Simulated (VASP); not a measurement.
# Pd (Pm-3m) in VASP: single point with LDA

Aim: the single point of Pd with LDA.

Everything below comes from runs of VASP 6.6.1. Logs are shortened: lines on timing, memory, paths and dates and some standing lists are left out, and cuts for length are marked.

## 1. The cell of the first run

It takes space group Pm-3m (No. 221, cubic). The conventional cell has a = 4.005 Å, b = 4.005 Å, c = 4.005 Å, α = 90.00°, β = 90.00°, γ = 90.00°. Pd (site symmetry 4/mmm) has 8 Pd at 2.83 Å within 3.7 Å.

## 2. Single point, LDA

The input, INCAR:

```
  PREC = Accurate
  ENCUT = 500
  EDIFF = 1E-6
  ISMEAR = -1
  SIGMA = 0.1
  LREAL = F
  LASPH = T
  NELM = 120
  ALGO = Normal
  ISIF = 2
  LWAVE = F
  LCHARG = T
  GGA = CA
  LELF = T
  LVHAR = T
  NBANDS = 22
  GGA_COMPAT = F
```

The input, KPOINTS:

```
Automatic mesh
0
Gamma
  6 6 6
```

The input, POSCAR:

```
Pd
1.0
    4.0049000000      0.0000000000      0.0000000000
    0.0000000000      4.0049000000      0.0000000000
    0.0000000000      0.0000000000      4.0049000000
Pd
3
Direct
    0.5000000000      0.5000000000      0.0000000000
    0.0000000000      0.5000000000      0.5000000000
    0.5000000000      0.0000000000      0.5000000000
```

Potentials or basis: VASP PAW LDA potentials, release 64 (Pd).

Command:

```bash
> cat potpaw_LDA.64/Pd/POTCAR > POTCAR
> mpirun -np 1 vasp_std > vasp.out
```

OUTCAR:

```text
PREC = Accurate
   ENCUT = 500
   EDIFF = 1E-6
   ISMEAR = -1
   LREAL = F
   LASPH = T
   NELM = 120
   ISIF = 2
   GGA = CA

 ion  position               nearest neighbor table
   1  0.500  0.500  0.000-   2 2.83   3 2.83   2 2.83   3 2.83   3 2.83   3 2.83   2 2.83   2 2.83

   2  0.000  0.500  0.500-   1 2.83   3 2.83   1 2.83   3 2.83   1 2.83   3 2.83   1 2.83   3 2.83

   3  0.500  0.000  0.500-   1 2.83   2 2.83   1 2.83   1 2.83   2 2.83   1 2.83   2 2.83   2 2.83

  LATTYP: Found a simple cubic cell.
 ALAT       =     4.0049000000

  Lattice vectors:

 A1 = (   4.0049000000,   0.0000000000,   0.0000000000)
 A2 = (   0.0000000000,   4.0049000000,   0.0000000000)
 A3 = (   0.0000000000,   0.0000000000,   4.0049000000)

Analysis of symmetry for initial positions (statically):
=====================================================================
 Subroutine PRICEL returns:
 Original cell was already a primitive cell.

 Routine SETGRP: Setting up the symmetry group for a
 simple cubic supercell.

 Subroutine GETGRP returns: Found 48 space group operations
 (whereof 48 operations were pure point group operations)
 out of a pool of 48 trial point group operations.

The static configuration has the point symmetry O_h .

Analysis of symmetry for dynamics (positions and initial velocities):
=====================================================================
 Subroutine PRICEL returns:
 Original cell was already a primitive cell.

 Routine SETGRP: Setting up the symmetry group for a
 simple cubic supercell.

 Subroutine GETGRP returns: Found 48 space group operations
 (whereof 48 operations were pure point group operations)
 out of a pool of 48 trial point group operations.

The dynamic configuration has the point symmetry O_h .

 Subroutine INISYM returns: Found 48 space group operations
 (whereof 48 operations are pure point group operations),
 and found     1 'primitive' translations

----------------------------------------------------------------------------------------

                                     Primitive cell

  volume of cell :      64.2355

  direct lattice vectors                    reciprocal lattice vectors
     4.004900000  0.000000000  0.000000000     0.249694125  0.000000000  0.000000000
     0.000000000  4.004900000  0.000000000     0.000000000  0.249694125  0.000000000
     0.000000000  0.000000000  4.004900000     0.000000000  0.000000000  0.249694125

  length of vectors
     4.004900000  4.004900000  4.004900000     0.249694125  0.249694125  0.249694125

  position of ions in fractional coordinates (direct lattice)
     0.500000000  0.500000000  0.000000000
     0.000000000  0.500000000  0.500000000
     0.500000000  0.000000000  0.500000000

  ion indices of the primitive-cell ions
   primitive index   ion index
                 1           1
                 2           2
                 3           3

----------------------------------------------------------------------------------------

 KPOINTS: Automatic mesh

Automatic generation of k-mesh.
 Grid dimensions read from file:
 generate k-points for:    6    6    6

 Generating k-lattice:

  Cartesian coordinates                     Fractional coordinates (reciprocal lattice)
     0.041615687  0.000000000  0.000000000     0.166666667  0.000000000  0.000000000
     0.000000000  0.041615687  0.000000000     0.000000000  0.166666667  0.000000000
     0.000000000  0.000000000  0.041615687     0.000000000  0.000000000  0.166666667

  Length of vectors
     0.041615687  0.041615687  0.041615687

  Shift w.r.t. Gamma in fractional coordinates (k-lattice)
     0.000000000  0.000000000  0.000000000

 Subroutine IBZKPT returns following result:
 ===========================================

 Found     20 irreducible k-points:

 Following reciprocal coordinates:
            Coordinates               Weight
  0.000000  0.000000  0.000000      1.000000
  0.166667  0.000000  0.000000      6.000000
  0.333333  0.000000  0.000000      6.000000
  0.500000  0.000000  0.000000      3.000000
  0.166667  0.166667  0.000000     12.000000
  0.333333  0.166667  0.000000     24.000000
[... 12 lines left out ...]
  0.500000  0.500000  0.333333      6.000000
  0.500000  0.500000  0.500000      1.000000
   k-points           NKPTS =     20   k-points in BZ     NKDIM =     20   number of bands    NBANDS=     22
   number of dos      NEDOS =    301   number of ions     NIONS =      3
   total plane-waves  NPLWV =  27000
   dimension x,y,z NGX =    30 NGY =   30 NGZ =   30
   dimension x,y,z NGXF=    60 NGYF=   60 NGZF=   60
   ions per type =               3
   NGX,Y,Z   is equivalent  to a cutoff of  12.45, 12.45, 12.45 a.u.
   NGXF,Y,Z  is equivalent  to a cutoff of  24.91, 24.91, 24.91 a.u.
 SYSTEM =  unknown system
   PREC   = accura    normal or accurate (medium, high low for compatibility)
   ISTART =      0    job   : 0-new  1-cont  2-samecut
   ICHARG =      2    charge: 1-file 2-atom 10-const
   ISPIN  =      1    spin polarized calculation?
   LNONCOLLINEAR =      F non collinear calculations
   LSORBIT =      F    spin-orbit coupling
   LASPH  =      T    aspherical Exc in radial PAW
   ENCUT  =  500.0 eV  36.75 Ry    6.06 a.u.   7.30  7.30  7.30*2*pi/ulx,y,z
   NELM   =    120;   NELMIN=  2; NELMDL= -5     # of ELM steps
   EDIFF  = 0.1E-05   stopping-criterion for ELM
   LREAL  =      F    real-space projection
   EDIFFG = 0.1E-04   stopping-criterion for IOM
   NSW    =      0    number of steps for IOM
   IBRION =     -1    ionic relax: 0-MD 1-quasi-New 2-CG
   NFREE  =      0    steps in history (QN), initial steepest desc. (CG)
   ISIF   =      2    stress and relaxation
   ISYM   =      2    0-nonsym 1-usesym 2-fastsym
   POTIM  = 0.5000    time-step for ionic-motion
   TEBEG  =    0.0;   TEEND  =   0.0 temperature during run
   PSTRESS=    0.0 pullay stress
   NELECT =      30.0000    total number of electrons
   NUPDOWN=      -1.0000    fix difference up-down
   EMIN   =  10.00;   EMAX   =-10.00  energy-range for DOS
   EFERMI =   0.00;   METHOD = LEGACY
   ISMEAR =    -1;   SIGMA  =   0.10  broadening in eV -4-tet -1-fermi 0-gaus
   EFERMI_NEDOS =   21; number of points for ismear=-14 and -15
   IALGO  =     38    algorithm
   IMIX   =      4    mixing-type and parameters
     AMIX     =   0.40;   BMIX     =  1.00
     AMIX_MAG =   1.60;   BMIX_MAG =  1.00
  volume/ion in A,a.u.               =      21.41       144.49
  Fermi-wavevector in a.u.,A,eV,Ry     =   1.270156  2.400246 21.950212  1.613295
  Thomas-Fermi vector in A             =   2.403158
   LORBIT       =      0    0 simple, 1 ext, 2 COOP (PROOUT), +10 PAW based schemes
   GGA     = CA    functional components
   LHFCALC =     F    Hartree Fock is set to
   AEXX    =    0.0000 exact exchange contribution
   IVDW    =     0    specifies the selected vdW correction
   LEPSILON=     F    determine dielectric tensor
   LRPA    =     F    only Hartree local field effects (RPA)
 non-spin polarized calculation
  energy-cutoff  :      500.00
  volume of cell :       64.24
 maximum number of plane-waves:      1654
 NGX is ok and might be reduce to    30
   NGX = 15   NGY = 15   NGZ = 15

 number of electron      29.9999970 magnetization

 Free energy of the ion-electron system (eV)
  ---------------------------------------------------
  ext. energy  EPLUGINS =         0.00000000
  ---------------------------------------------------
  free energy    TOTEN  =       -16.90016508 eV

  energy without entropy =      -16.75487640  energy(sigma->0) =      -16.82752074

 E-fermi :   4.5634     XC(G=0): -11.1691

 val. band max:        4.5404071543   @ k =   0.1667   0.0000   0.0000
 cond. band min:       4.6038242410   @ k =   0.1667   0.1667   0.0000
 fundamental gap:      0.0634170868
 Fermi energy:         4.5633802771

 k-point     1 :       0.0000    0.0000    0.0000
  band No.  band energies     occupation
      1      -0.8216      2.00000
      2       0.7755      2.00000
      3       1.0553      2.00000
      4       1.0553      2.00000
      5       1.0553      2.00000
      6       1.5638      2.00000
[... 14 lines left out ...]
     21      14.0503      0.00000
     22      15.4644      0.00000

 k-point     2 :       0.1667    0.0000    0.0000
  band No.  band energies     occupation
      1      -0.5574      2.00000
      2       0.9646      2.00000
      3       1.1030      2.00000
      4       1.2061      2.00000
      5       1.2061      2.00000
      6       1.6089      2.00000
[... 14 lines left out ...]
     21      14.8748      0.00000
     22      16.5278      0.00000

 k-point     3 :       0.3333    0.0000    0.0000
  band No.  band energies     occupation
      1       0.0931      2.00000
      2       1.2070      2.00000
      3       1.3438      2.00000
      4       1.6452      2.00000
      5       1.6452      2.00000
      6       1.9042      2.00000
[... 14 lines left out ...]
     21      15.0169      0.00000
     22      16.1557      0.00000

 k-point     4 :       0.5000    0.0000    0.0000
  band No.  band energies     occupation
      1       0.5192      2.00000
      2       1.2642      2.00000
      3       1.4553      2.00000
      4       2.1820      2.00000
      5       2.1820      2.00000
      6       2.4831      2.00000
[... 14 lines left out ...]
     21      15.0010      0.00000
     22      15.0205      0.00000

 k-point     5 :       0.1667    0.1667    0.0000
  band No.  band energies     occupation
      1      -0.3104      2.00000
      2       1.1506      2.00000
      3       1.1709      2.00000
      4       1.3282      2.00000
      5       1.3360      2.00000
      6       1.7197      2.00000
[... 317 lines left out ...]
 k-point    18 :       0.5000    0.3333    0.3333
  band No.  band energies     occupation
      1       0.8807      2.00000
      2       1.1281      2.00000
      3       1.3346      2.00000
      4       1.6114      2.00000
      5       2.2510      2.00000
      6       2.3432      2.00000
[... 14 lines left out ...]
     21      11.7928      0.00000
     22      13.3943      0.00000

 k-point    19 :       0.5000    0.5000    0.3333
  band No.  band energies     occupation
      1       0.9999      2.00000
      2       0.9999      2.00000
      3       0.9999      2.00000
      4       1.4712      2.00000
      5       2.3559      2.00000
      6       2.3559      2.00000
[... 14 lines left out ...]
     21      11.6788      0.00000
     22      11.6788      0.00000

 k-point    20 :       0.5000    0.5000    0.5000
  band No.  band energies     occupation
      1       0.8672      2.00000
      2       0.8672      2.00000
      3       0.8672      2.00000
      4       1.3254      2.00000
      5       2.3652      2.00000
      6       2.3652      2.00000
[... 14 lines left out ...]
     21      10.7163      0.00000
     22      10.7163      0.00000

------------------------ aborting loop because EDIFF is reached ----------------------------------------

  FORCE on cell =-STRESS in cart. coord.  units (eV):
  Direction    XX          YY          ZZ          XY          YZ          ZX
  --------------------------------------------------------------------------------------
  -------------------------------------------------------------------------------------
  Total       -8.6394841     -8.6394841     -8.6394841     -0.0000000     -0.0000000     -0.0000000
  in kB     -215.4881344   -215.4881344   -215.4881344     -0.0000000     -0.0000000     -0.0000000
  external PRESSURE =    -215.4881344 kB  Pullay stress =       0.0000000 kB

 VOLUME and BASIS-vectors are now :
 -----------------------------------------------------------------------------
  energy-cutoff  :      500.00
  volume of cell :       64.24
      direct lattice vectors                 reciprocal lattice vectors
     4.004900000  0.000000000  0.000000000     0.249694125  0.000000000  0.000000000
     0.000000000  4.004900000  0.000000000     0.000000000  0.249694125  0.000000000
     0.000000000  0.000000000  4.004900000     0.000000000  0.000000000  0.249694125

 POSITION                                       TOTAL-FORCE (eV/Angst)
 -----------------------------------------------------------------------------------
      2.00245      2.00245      0.00000         0.000000      0.000000      0.000000
      0.00000      2.00245      2.00245         0.000000      0.000000      0.000000
      2.00245      0.00000      2.00245         0.000000      0.000000      0.000000
 -----------------------------------------------------------------------------------
    total drift:                                0.000000      0.000000     -0.000000

  FREE ENERGIE OF THE ION-ELECTRON SYSTEM (eV)
  ---------------------------------------------------
  free  energy   TOTEN  =       -16.9001650757 eV

  energy  without entropy=      -16.7548764035  energy(sigma->0) =      -16.82752074
```

Wall time 49 s (1 thread of AMD EPYC 7R43 (Zen 3), shared host); peak memory 0.11 GiB.

What came out:

| Quantity | Value |
| --- | --- |
| Free energy | -16.9002 eV |
| Pressure | -21.5 GPa |
| Band gap on the k mesh | zero (band 15 reaches 5.02 eV, above the bottom of band 16 at 4.22 eV) |
